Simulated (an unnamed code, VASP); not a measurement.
# Two plane-wave programs on Mo

```
Mo
1.0
     2.77654    0.00000    0.00000
    -1.38827    2.40456    0.00000
     0.00000    0.00000    2.51685
Mo
1
Direct
  0.00000 0.00000 0.50000
```

Change from the starting cell: strain +0.015 along x and y, -0.015 along z, atoms carried along.

Alike in both runs: task single point; functional r2SCAN; k mesh 18 × 18 × 18; occupations gaussian, width 0.15 eV; no spin polarisation.

|  | VASP | unnamed code |
| --- | --- | --- |
| version | VASP 6.6.1 | unnamed code |
| potentials or method | VASP PAW PBE potentials, release 64 (Mo_sv) | scalar-relativistic, plane waves, PAW |
| plane-wave cutoff (eV) | 520 | 500 |
| valence electrons in the cell | 14 | 14 |

VASP gave:

* gap on the k mesh at the Fermi level (eV): none
* pressure (GPa): -1.7
* traceless stress, the component that is largest in VASP (GPa): 3.23

Q: Which values does the unnamed code return?

A: gap on the k mesh at the Fermi level (eV): none; pressure (GPa): -2.7; traceless stress, the component that is largest in VASP (GPa): 2.91.

VASP's potentials were made for PBE, not for r2SCAN. A gap of «none» marks a metal or a gap that the smearing closes.

Cost of the runs:

|  | VASP | unnamed code |
| --- | --- | --- |
| wall time | not given | 15 s |
| run on | 1 core | 1 thread |
| processor | Intel Xeon 6975P-C (Granite Rapids) | AMD EPYC 7R43 (Zen 3) |
| launch command | `mpirun -np 1 vasp_std > vasp.out` | `dft run input.yaml --threads 1 --pin off --max-ram 2560MiB --backend cpu --events-out ev --progress --plain --runs-dir out` |

Each time is that of a single run on a host shared with other jobs, which can slow it. A time includes anything else that the run computed. The unnamed code was a development build.
